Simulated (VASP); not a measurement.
# Al5Co2Ru3 (P4/mmm) in VASP: single point with r2SCAN

Aim: the single point of Al5Co2Ru3 with r2SCAN.

Program: VASP 6.6.1. These are calculated values, not measurements. Logs are shortened: lines on timing, memory, paths and dates and some standing lists are left out, and cuts for length are marked.

## Step 1: The cell of the first run

It takes space group P4/mmm (No. 123, tetragonal). The conventional cell has a = 2.952 Å, b = 2.952 Å, c = 14.735 Å, α = 90.00°, β = 90.00°, γ = 90.00°. Al (site symmetry 4/mmm) has 8 Co at 2.50 Å and 6 Al at 2.83 to 2.95 Å within 3.3 Å. Al (site symmetry 4mm) has 4 Co at 2.54 Å and 4 Ru at 2.56 Å and 6 Al at 2.83 to 3.02 Å within 3.3 Å. Within 3.4 Å of Al (site symmetry 4mm) lie 8 Ru at 2.58 to 2.59 Å and 6 Al at 2.95 to 3.04 Å. Within 3.3 Å of Co (site symmetry 4mm) lie 8 Al at 2.50 to 2.54 Å and 5 Co at 2.76 to 2.95 Å and 1 Ru at 2.92 Å. Ru (site symmetry 4mm) has 8 Al at 2.56 to 2.59 Å and 1 Co at 2.92 Å and 5 Ru at 2.95 to 3.06 Å within 3.4 Å. Within 3.4 Å of Ru (site symmetry 4/mmm) lie 8 Al at 2.58 Å and 6 Ru at 2.95 to 3.06 Å.

## Step 2: Single point, r2SCAN

File POSCAR:

```
Al5Co2Ru3
1.0
    2.9522408146      0.0000000000      0.0000000000
    0.0000000000      2.9522408146      0.0000000000
    0.0000000000      0.0000000000     14.7352036679
Al Co Ru
5 2 3
Direct
    0.0000000000      0.0000000000      0.0000000000
    0.0000000000      0.0000000000      0.1917295554
    0.0000000000      0.0000000000      0.3967323192
    0.0000000000      0.0000000000      0.6032676808
    0.0000000000      0.0000000000      0.8082704446
    0.5000000000      0.5000000000      0.0937668650
    0.5000000000      0.5000000000      0.9062331350
    0.5000000000      0.5000000000      0.2922072200
    0.5000000000      0.5000000000      0.5000000000
    0.5000000000      0.5000000000      0.7077927800
```

File INCAR.step1:

```
PREC = Accurate
ENCUT = 520
ISMEAR = 0
SIGMA = 0.1
LREAL = False
LASPH = True
NELM = 80
NBANDS = 48
GGA = PE
ALGO = Normal
EDIFF = 1E-4
LWAVE = True
LCHARG = False
```

File INCAR.step2:

```
PREC = Accurate
ENCUT = 520
EDIFF = 1E-6
ISMEAR = 0
SIGMA = 0.1
LREAL = False
LASPH = True
NELM = 80
ALGO = Normal
ISIF = 2
LWAVE = False
LCHARG = False
METAGGA = R2SCAN
LMIXTAU = True
NBANDS = 48
ISTART = 1
```

File KPOINTS:

```
regular mesh
0
Gamma
  12 12 4
```

Potentials or basis: VASP PAW PBE potentials, release 64 (Al, Co, Ru_pv).

Started as:

```console
> cat potpaw_PBE.64/Al/POTCAR potpaw_PBE.64/Co/POTCAR potpaw_PBE.64/Ru_pv/POTCAR > POTCAR
> cp INCAR.step1 INCAR
> mpirun -np 1 vasp_std > vasp.out
> cp INCAR.step2 INCAR
> mpirun -np 1 vasp_std > vasp.out
```

OUTCAR:

```text
PREC = Accurate
   ENCUT = 520
   EDIFF = 1E-6
   ISMEAR = 0
   LREAL = False
   LASPH = True
   NELM = 80
   ISIF = 2
   METAGGA = R2SCAN
   ISTART = 1

 ion  position               nearest neighbor table
   1  0.000  0.000  0.000-   6 2.50   7 2.50   6 2.50   7 2.50   6 2.50   7 2.50   6 2.50   7 2.50
                             2 2.83   5 2.83
   2  0.000  0.000  0.192-   6 2.54   6 2.54   6 2.54   6 2.54   8 2.56   8 2.56   8 2.56   8 2.56
                             1 2.83   3 3.02
   3  0.000  0.000  0.397-   9 2.58   9 2.58   9 2.58   9 2.58   8 2.59   8 2.59   8 2.59   8 2.59
                             2 3.02   4 3.04
   4  0.000  0.000  0.603-   9 2.58   9 2.58   9 2.58   9 2.58  10 2.59  10 2.59  10 2.59  10 2.59
                             5 3.02   3 3.04
   5  0.000  0.000  0.808-   7 2.54   7 2.54   7 2.54   7 2.54  10 2.56  10 2.56  10 2.56  10 2.56
                             1 2.83   4 3.02
   6  0.500  0.500  0.094-   1 2.50   1 2.50   1 2.50   1 2.50   2 2.54   2 2.54   2 2.54   2 2.54
                             7 2.76   8 2.92
   7  0.500  0.500  0.906-   1 2.50   1 2.50   1 2.50   1 2.50   5 2.54   5 2.54   5 2.54   5 2.54
                             6 2.76  10 2.92
   8  0.500  0.500  0.292-   2 2.56   2 2.56   2 2.56   2 2.56   3 2.59   3 2.59   3 2.59   3 2.59
                             6 2.92   9 3.06
   9  0.500  0.500  0.500-   3 2.58   4 2.58   3 2.58   4 2.58   3 2.58   4 2.58   3 2.58   4 2.58
                             8 3.06  10 3.06
  10  0.500  0.500  0.708-   5 2.56   5 2.56   5 2.56   5 2.56   4 2.59   4 2.59   4 2.59   4 2.59
                             7 2.92   9 3.06

  LATTYP: Found a simple tetragonal cell.
 ALAT       =     2.9522408146
 C/A-ratio  =     4.9911929931

  Lattice vectors:

 A1 = (   2.9522408146,   0.0000000000,   0.0000000000)
 A2 = (   0.0000000000,   2.9522408146,   0.0000000000)
 A3 = (   0.0000000000,   0.0000000000,  14.7352036679)

Analysis of symmetry for initial positions (statically):
=====================================================================
 Subroutine PRICEL returns:
 Original cell was already a primitive cell.

 Routine SETGRP: Setting up the symmetry group for a
 simple tetragonal supercell.

 Subroutine GETGRP returns: Found 16 space group operations
 (whereof 16 operations were pure point group operations)
 out of a pool of 16 trial point group operations.

The static configuration has the point symmetry D_4h.

Analysis of symmetry for dynamics (positions and initial velocities):
=====================================================================
 Subroutine PRICEL returns:
 Original cell was already a primitive cell.
[... 136 lines left out ...]
   NUPDOWN=      -1.0000    fix difference up-down
   EMIN   =  10.00;   EMAX   =-10.00  energy-range for DOS
   EFERMI =   0.00;   METHOD = LEGACY
   ISMEAR =     0;   SIGMA  =   0.10  broadening in eV -4-tet -1-fermi 0-gaus
   EFERMI_NEDOS =   21; number of points for ismear=-14 and -15
   IALGO  =     38    algorithm
   IMIX   =      4    mixing-type and parameters
     AMIX     =   0.40;   BMIX     =  1.00
     AMIX_MAG =   1.60;   BMIX_MAG =  1.00
  volume/ion in A,a.u.               =      12.84        86.67
  Fermi-wavevector in a.u.,A,eV,Ry     =   1.368386  2.585875 25.476648  1.872481
  Thomas-Fermi vector in A             =   2.494355
   LORBIT       =      0    0 simple, 1 ext, 2 COOP (PROOUT), +10 PAW based schemes
   METAGGA = R2SCAN    functional components
   LHFCALC =     F    Hartree Fock is set to
   AEXX    =    0.0000 exact exchange contribution
   IVDW    =     0    specifies the selected vdW correction
   LEPSILON=     F    determine dielectric tensor
   LRPA    =     F    only Hartree local field effects (RPA)
 non-spin polarized calculation
 Gauss-broadening in eV      SIGMA  =   0.10
  energy-cutoff  :      520.00
  volume of cell :      128.43
 maximum number of plane-waves:      3511
 NGX is ok and might be reduce to    24
   NGX = 11   NGY = 11   NGZ = 55

 number of electron      74.9999997 magnetization

 Free energy of the ion-electron system (eV)
  ---------------------------------------------------
  ext. energy  EPLUGINS =         0.00000000
  ---------------------------------------------------
  free energy    TOTEN  =      -142.82589953 eV

  energy without entropy =     -142.79762400  energy(sigma->0) =     -142.81176177

 E-fermi :  10.2767     XC(G=0): -13.4010

 val. band max:       10.2747682195   @ k =   0.2500   0.0000   0.5000
 cond. band min:      10.2782897836   @ k =   0.5000   0.1667   0.5000
 fundamental gap:      0.0035215640
 Fermi energy:        10.2767372041

 k-point     1 :       0.0000    0.0000    0.0000
  band No.  band energies     occupation
      1     -32.9600      2.00000
      2     -32.9043      2.00000
      3     -32.8267      2.00000
      4     -32.7706      2.00000
      5     -32.7706      2.00000
      6     -32.7698      2.00000
[... 1213 lines left out ...]
     47      15.0386      0.00000
     48      15.0913      0.00000

 [... further k-points ...]

------------------------ aborting loop because EDIFF is reached ----------------------------------------

  FORCE on cell =-STRESS in cart. coord.  units (eV):
  Direction    XX          YY          ZZ          XY          YZ          ZX
  --------------------------------------------------------------------------------------
  -------------------------------------------------------------------------------------
  Total       -3.9529838     -3.9529838     -3.8004332      0.0000000     -0.0000000      0.0000000
  in kB      -49.3146455    -49.3146455    -47.4115318      0.0000000     -0.0000000      0.0000000
  external PRESSURE =     -48.6802743 kB  Pullay stress =       0.0000000 kB

 VOLUME and BASIS-vectors are now :
 -----------------------------------------------------------------------------
  energy-cutoff  :      520.00
  volume of cell :      128.43
      direct lattice vectors                 reciprocal lattice vectors
     2.952240815  0.000000000  0.000000000     0.338725755  0.000000000  0.000000000
     0.000000000  2.952240815  0.000000000     0.000000000  0.338725755  0.000000000
     0.000000000  0.000000000 14.735203668     0.000000000  0.000000000  0.067864688

 POSITION                                       TOTAL-FORCE (eV/Angst)
 -----------------------------------------------------------------------------------
      0.00000      0.00000      0.00000        -0.000000     -0.000000      0.000000
      0.00000      0.00000      2.82517        -0.000000     -0.000000      0.062096
      0.00000      0.00000      5.84593        -0.000000     -0.000000      0.004977
      0.00000      0.00000      8.88927        -0.000000     -0.000000     -0.004977
      0.00000      0.00000     11.91003        -0.000000     -0.000000     -0.062096
      1.47612      1.47612      1.38167         0.000000      0.000000     -0.026204
      1.47612      1.47612     13.35353        -0.000000     -0.000000      0.026204
      1.47612      1.47612      4.30573         0.000000     -0.000000     -0.056436
      1.47612      1.47612      7.36760        -0.000000     -0.000000      0.000000
      1.47612      1.47612     10.42947        -0.000000      0.000000      0.056436
 -----------------------------------------------------------------------------------
    total drift:                                0.000000     -0.000000     -0.000000

  FREE ENERGIE OF THE ION-ELECTRON SYSTEM (eV)
  ---------------------------------------------------
  free  energy   TOTEN  =      -142.8258995349 eV

  energy  without entropy=     -142.7976240044  energy(sigma->0) =     -142.81176177
```

OUTCAR.step1:

```text
PREC = Accurate
   ENCUT = 520
   ISMEAR = 0
   LREAL = False
   LASPH = True
[... 1487 lines left out ...]
      1.47612      1.47612     13.35353         0.000000      0.000000     -0.001299
      1.47612      1.47612      4.30573         0.000000     -0.000000      0.004997
      1.47612      1.47612      7.36760         0.000000     -0.000000      0.000000
      1.47612      1.47612     10.42947         0.000000     -0.000000     -0.004997
 -----------------------------------------------------------------------------------
    total drift:                                0.000000     -0.000000     -0.000000

  FREE ENERGIE OF THE ION-ELECTRON SYSTEM (eV)
  ---------------------------------------------------
  free  energy   TOTEN  =       -66.6744083563 eV

  energy  without entropy=      -66.6431354970  energy(sigma->0) =      -66.65877193
```

Run time: 54 min. Hardware: 1 thread of Oxide Virtual Turin-like, shared host; peak memory 0.53 GiB.

Results:

```yaml
Free_energy: -142.8259 eV
Pressure: -4.9 GPa
Largest_force: 0.062 eV/Å
Band_gap_on_the_k_mesh: zero (an odd number of electrons rules out a gap without spin polarisation)
```

Forces on the atoms (eV/Å):
```
Al   0.000  0.000  0.000
Al   0.000  0.000  0.062
Al   0.000  0.000  0.005
Al   0.000  0.000 -0.005
Al   0.000  0.000 -0.062
Co   0.000  0.000 -0.026
Co   0.000  0.000  0.026
Ru   0.000  0.000 -0.056
Ru   0.000  0.000  0.000
Ru   0.000  0.000  0.056
```

Levels at points of the mesh, in eV from the Fermi level:
| k point | band 35 | band 36 | band 37 | band 38 | band 39 | band 40 | band 41 | band 42 |
| --- | --- | --- | --- | --- | --- | --- | --- | --- |
| (0.00, 0.00, 0.00) | -0.12 | -0.12 | 0.36 | 0.41 | 0.52 | 1.13 | 2.09 | 3.30 |
| (0.50, 0.00, 0.00) | -1.26 | -1.09 | -0.70 | -0.36 | 0.18 | 0.22 | 0.28 | 1.94 |
| (0.50, 0.50, 0.00) | 0.53 | 0.58 | 0.58 | 1.91 | 1.92 | 1.97 | 2.40 | 2.84 |
| (0.00, 0.00, 0.50) | -0.17 | -0.17 | 0.36 | 0.41 | 0.52 | 1.17 | 2.34 | 2.44 |
| (0.50, 0.00, 0.50) | -1.25 | -1.00 | -0.83 | -0.28 | 0.16 | 0.21 | 0.28 | 1.81 |
| (0.50, 0.50, 0.50) | 0.89 | 1.68 | 1.68 | 1.91 | 1.92 | 1.97 | 1.99 | 1.99 |

Caveat: the cell stands under tension; the PAW data sets were made with another functional, which shifts forces and pressure a little; the run has no spin polarisation. Spin polarisation is off, so any magnetic state and its effect on volume and gap are missing.
